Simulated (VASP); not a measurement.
The system is SrAlO.

```
CELL_PARAMETERS angstrom
4.17530 0.00000 0.00000
-2.08765 3.61591 0.00000
0.00000 0.00000 4.04974
ATOMIC_POSITIONS crystal
Sr 0.33333 0.66667 0.00000
Al 0.00000 0.00000 0.50000
O 0.66667 0.33333 0.50000
```

The cell was generated, and may not be a known phase.

* Program: VASP 6.6.1
* Task: relaxation of cell and atoms
* Functional: PBE
* Potentials or basis: VASP PAW PBE potentials, release 64 (Sr_sv, Al, O)
* Cutoff: 600 eV
* k mesh: 5 × 5 × 5
* Occupations: gaussian, width 0.2 eV
* Spin: no spin polarisation

At the start: pressure -1.2 GPa; volume 20.38 Å³/atom.

Task: How do energy, volume and symmetry change on relaxing?

Result: Over 8 steps the energy falls by 98.0 meV/atom and the volume is 20.27 Å³/atom (-0.5 %); space group P-6m2 (No. 187, to 0.1 Å) before and after.

The path:
| step | energy change (eV) | largest force (eV/Å) | pressure (GPa) | volume (Å³) |
| --- | --- | --- | --- | --- |
| 1 | 0.0000 | 0.0000 | -1.20 | 61.14 |
| 2 | -0.0811 | 0.0000 | 0.21 | 59.76 |
| 3 | -0.1601 | 0.0000 | 4.42 | 56.19 |
| 4 | -0.2114 | 0.0000 | 3.24 | 57.24 |
| 5 | -0.2883 | 0.0000 | 0.22 | 60.19 |
| 6 | -0.2924 | 0.0000 | -0.52 | 60.97 |
| 7 | -0.2924 | 0.0000 | -0.61 | 61.06 |
| 8 | -0.2940 | 0.0000 | -0.42 | 60.82 |

Final structure:
```
Sr Al O
1.0
     3.73442    0.00000    0.00000
    -1.86721    3.23410    0.00000
     0.00000    0.00000    5.03545
Sr Al O
1 1 1
Direct
  0.33333 0.66667 0.00000
  0.00000 0.00000 0.50000
  0.66667 0.33333 0.50000
```

Caveat: a cell axis changed by over 15 % at a fixed basis, so the end point is rough.

Time and hardware: the PBE cell relaxation behind this (3 atoms in its input) needed 2 min of wall time on one MPI rank of Intel Xeon 8481C. Launch command: `mpirun -np 1 vasp_std > vasp.out`. The host was shared with other jobs.
